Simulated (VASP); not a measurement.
AlAs2:

```xyz
3
Lattice="4.3160 0.0000 0.0000 -2.1580 3.7378 0.0000 0.0000 0.0000 3.4074" Properties=species:S:1:pos:R:3 pbc="T T T"
Al    0.0000    0.0000    0.0000
As    0.0000    2.4919    1.7037
As    2.1580    1.2459    1.7037
```

| Item | Value |
| --- | --- |
| Program | VASP 6.6.1 |
| Task | relaxation of cell and atoms |
| Functional | PBE |
| Potentials or basis | VASP PAW PBE potentials, release 64 (Al, As) |
| Cutoff | 500 eV |
| k mesh | 6 × 6 × 6 |
| Occupations | gaussian, width 0.1 eV |
| Spin | no spin polarisation |

At the start: pressure 9.0 GPa; volume 18.32 Å³/atom.

Problem. Where does the relaxation end?

Solution. Over 16 steps the energy falls by 167.8 meV/atom and the volume is 19.34 Å³/atom (+5.6 %); space group P6/mmm (No. 191, to 0.1 Å) before and after.

Step by step:
| step | energy change (eV) | largest force (eV/Å) | pressure (GPa) | volume (Å³) |
| --- | --- | --- | --- | --- |
| 1 | 0.0000 | 0.0000 | 8.95 | 54.97 |
| 2 | -0.1944 | 0.0000 | -2.51 | 63.48 |
| 3 | -0.2027 | 0.0000 | -0.76 | 61.74 |
| 4 | -0.2029 | 0.0000 | -1.07 | 62.02 |
| 5 | -0.2485 | 0.0000 | -1.48 | 61.62 |
| 6 | -0.4632 | 0.0000 | -1.84 | 60.13 |
| 7 | -0.5676 | 0.0000 | 3.81 | 55.75 |
| 8 | -0.4784 | 0.0000 | -1.18 | 58.86 |
| 9 | -0.4854 | 0.0000 | -1.29 | 59.10 |
| 10 | -0.4936 | 0.0000 | -1.70 | 59.63 |
| 11 | -0.4955 | 0.0000 | -1.60 | 59.45 |
| 12 | -0.4954 | 0.0000 | -1.64 | 59.52 |
| 13 | -0.4925 | 0.0000 | 1.99 | 56.42 |
| 14 | -0.5030 | 0.0000 | -0.08 | 58.06 |
| 15 | -0.5030 | 0.0000 | 0.06 | 57.98 |
| 16 | -0.5033 | 0.0000 | -0.01 | 58.02 |

Final structure:
```
Al As
1.0
     4.72590    0.00000    0.00000
    -2.36295    4.09275    0.00000
     0.00000    0.00000    2.99982
Al As
1 2
Direct
  0.00000 0.00000 0.00000
  0.33333 0.66667 0.50000
  0.66667 0.33333 0.50000
```

Caveat: an odd number of electrons without spin polarisation forces a metal; a magnetic or distorted state may lie lower.

Time and hardware: the PBE cell relaxation behind this (3 atoms in its input) took 3 min (wall time) on one MPI rank of Intel Xeon 8481C. Command: `mpirun -np 1 vasp_std > vasp.out`. The host was shared with other jobs, which can slow a run.
